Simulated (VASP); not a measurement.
Wanted: the native input for a VASP 6.6.1 run.

- Task: single point
- Functional: r2SCAN
- Potentials or basis: VASP PAW PBE potentials, release 64 (Sn_d, O, S)
- Cutoff: 520 eV
- k mesh: 12 × 12 × 1
- Occupations: gaussian, width 0.01 eV
- Spin: no spin polarisation
- Dipole correction: yes
- Further INCAR settings: ALGO = Normal; EDIFF = 1e-06; NBANDS = 20

The system is SnSO, a slab with vacuum.

```
CELL_PARAMETERS angstrom
3.29018 0.00000 0.00000
-1.64509 2.84938 0.00000
0.00000 0.00000 29.11079
ATOMIC_POSITIONS crystal
Sn 0.00000 0.00000 0.31592
O 0.33333 0.66667 0.34964
S 0.66667 0.33333 0.26193
```

This cell differs from its parent crystal: strain -4.0%.

The input as run:

POSCAR

```
SnSO
1.0
    3.2901790327      0.0000000000      0.0000000000
   -1.6450895163      2.8493786253      0.0000000000
    0.0000000000      0.0000000000     29.1107887816
Sn O S
1 1 1
Direct
    0.0000000000      0.0000000000      0.3159230548
    0.3333333333      0.6666666667      0.3496407984
    0.6666666667      0.3333333333      0.2619273324
```

INCAR.step1

```
PREC     = Accurate       # precision mode
ENCUT    = 520            # plane-wave cutoff, eV
ISMEAR   = 0              # smearing method
SIGMA    = 0.01           # smearing width, eV
LREAL    = F              # projectors in reciprocal space
LASPH    = T              # aspherical terms in the spheres
NELM     = 60             # most SCF steps
LDIPOL   = T            
IDIPOL   = 3            
DIPOL    = 0.5 0.5 0.309
NBANDS   = 20             # bands
GGA      = PE             # functional
ALGO     = Normal         # electronic algorithm
EDIFF    = 1E-4           # SCF threshold, eV
LWAVE    = T              # write WAVECAR
LCHARG   = F              # write CHGCAR
```

INCAR.step2

```
PREC     = Accurate       # precision mode
ENCUT    = 520            # plane-wave cutoff, eV
EDIFF    = 1E-6           # SCF threshold, eV
ISMEAR   = 0              # smearing method
SIGMA    = 0.01           # smearing width, eV
LREAL    = F              # projectors in reciprocal space
LASPH    = T              # aspherical terms in the spheres
NELM     = 60             # most SCF steps
ALGO     = Normal         # electronic algorithm
ISIF     = 2              # what is computed and relaxed
LWAVE    = F              # write WAVECAR
LCHARG   = T              # write CHGCAR
LDIPOL   = T            
IDIPOL   = 3            
DIPOL    = 0.5 0.5 0.309
METAGGA  = R2SCAN         # meta-GGA
LMIXTAU  = T            
LELF     = T              # ELF
LVHAR    = T            
LVACPOTAV= T            
NBANDS   = 20             # bands
ISTART   = 1
```

KPOINTS

```
Automatic mesh
0
Gamma
  12 12 1
```

Potentials or basis: VASP PAW PBE potentials, release 64 (Sn_d, O, S).

Run with:

```bash
$ cat potpaw_PBE.64/Sn_d/POTCAR potpaw_PBE.64/O/POTCAR potpaw_PBE.64/S/POTCAR > POTCAR
$ cp INCAR.step1 INCAR
$ mpirun -np 1 vasp_std > vasp.out
$ cp INCAR.step2 INCAR
$ mpirun -np 1 vasp_std > vasp.out
```

It gave:

The largest force is 0.109 eV/Å. The band gap on the k mesh is 0.94 eV and the ionisation potential of the upper face is 6.03 eV.

Caveat: the cell differs from its parent crystal (strain -4.0%); the PAW data sets were made with another functional, which shifts forces and pressure a little; spin-orbit coupling is left out, which moves the levels of the heavy elements.

It took 4.8 min on 1 thread of Intel(R) Xeon(R) 6975P-C (Granite Rapids), on a shared host, peak memory 0.45 GiB.
